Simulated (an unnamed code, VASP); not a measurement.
# One calculation of Al6Ru, two programs

```
CELL_PARAMETERS angstrom
3.72977 -3.26013 0.00000
3.72977 3.26013 0.00000
0.00000 0.00000 8.91300
ATOMIC_POSITIONS crystal
Al 0.31901 0.31901 0.00000
Al 0.68099 0.68099 0.50000
Al 0.68099 0.68099 0.00000
Al 0.31901 0.31901 0.50000
Al 0.85720 0.14280 0.09841
Al 0.14280 0.85720 0.59841
Al 0.85720 0.14280 0.40159
Al 0.14280 0.85720 0.90159
Al 0.02105 0.61723 0.25000
Al 0.97895 0.38277 0.75000
Al 0.38277 0.97895 0.25000
Al 0.61723 0.02105 0.75000
Ru 0.53503 0.46497 0.25000
Ru 0.46497 0.53503 0.75000
```

Alike in both runs: task relaxation of cell and atoms; functional PBEsol; k mesh 8 × 8 × 4; occupations gaussian, width 0.1 eV; no spin polarisation.

|  | VASP | unnamed code |
| --- | --- | --- |
| version | VASP 6.6.1 | unnamed code |
| potentials or method | VASP PAW PBE potentials, release 64 (Al, Ru_pv) | scalar-relativistic, plane waves, PAW |
| plane-wave cutoff (eV) | 600 | 420 |
| valence electrons in the cell | 64 | 68 |

VASP gave:

- gap on the k mesh at the Fermi level, each at its own relaxed structure (eV): none
- relaxed volume (Å³/atom): 15.56
- relaxed length of the cell vector where the two differ most in proportion (Å): 4.957

Question: Which values does the unnamed code return?

Answer: gap on the k mesh at the Fermi level, each at its own relaxed structure (eV): none; relaxed volume (Å³/atom): 15.55; relaxed length of the cell vector where the two differ most in proportion (Å): 4.956.

VASP's potentials were made for PBE, not for PBEsol. A gap of «none» marks a metal or a gap that the smearing closes. VASP's potentials hold 64 valence electrons a cell and the unnamed code's 68, so a difference there can come from the potentials and not from the codes.

Run times:

- unnamed code: 18 s of wall time on 4 threads of an AMD EPYC 9R45 (Zen 5), started by `dft run input.yaml --threads 4 --pin off --max-ram 12288MiB --backend cpu --events-out ev --progress --plain --runs-dir out`.

Each run was timed once on a shared host, so it is rough. The unnamed code's time covers its whole relaxation, of 4 steps. The unnamed code was a development build. These times show the scale of the cost.
